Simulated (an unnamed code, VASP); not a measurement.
# HBr in VASP and in the unnamed code

```xyz
4
Lattice="5.4459 0.0000 0.0000 0.0000 5.4459 0.0000 0.0000 0.0000 3.3423" Properties=species:S:1:pos:R:3 pbc="T T T"
H     0.0000    0.0000    0.0000
H     2.7230    2.7230    1.6712
Br    0.0000    0.0000    1.6712
Br    2.7230    2.7230    0.0000
```

Alike in both runs: task single point; functional PBEsol; k mesh 6 × 6 × 8; occupations gaussian, width 0.02 eV; no spin polarisation.

```csv
,VASP,unnamed code
version,VASP 6.6.1,unnamed code
potentials or method,"VASP PAW PBE potentials, release 64 (H, Br)","scalar-relativistic, plane waves, PAW"
plane-wave cutoff (eV),520,420
valence electrons in the cell,16,16
```

The unnamed code gave:

| Property | Result |
| --- | --- |
| gap on the k mesh at the Fermi level (eV) | 1.43 |
| least direct gap on the mesh (eV) | 1.72 |
| pressure (GPa) | 0.0 |
| traceless stress, the component that is largest in VASP (GPa) | 0.06 |

Question: What did VASP give for the same quantities?

Answer: gap on the k mesh at the Fermi level (eV): 1.42; least direct gap on the mesh (eV): 1.72; pressure (GPa): 0.0; traceless stress, the component that is largest in VASP (GPa): 0.10.

VASP's potentials were made for PBE, not for PBEsol. The functional is the same, so the differences come from potentials, cutoffs and numerics.

Cost of the runs:

- unnamed code: 1.5 s of wall time on 1 thread of an Intel Xeon 6975P-C (Granite Rapids), started by `dft run input.yaml --threads 1 --pin off --max-ram 2560MiB --backend cpu --events-out ev --progress --plain --runs-dir out`.

Each time is that of a single run on a shared host, so it is rough. A time includes anything else that the run computed. The unnamed code was a development build.
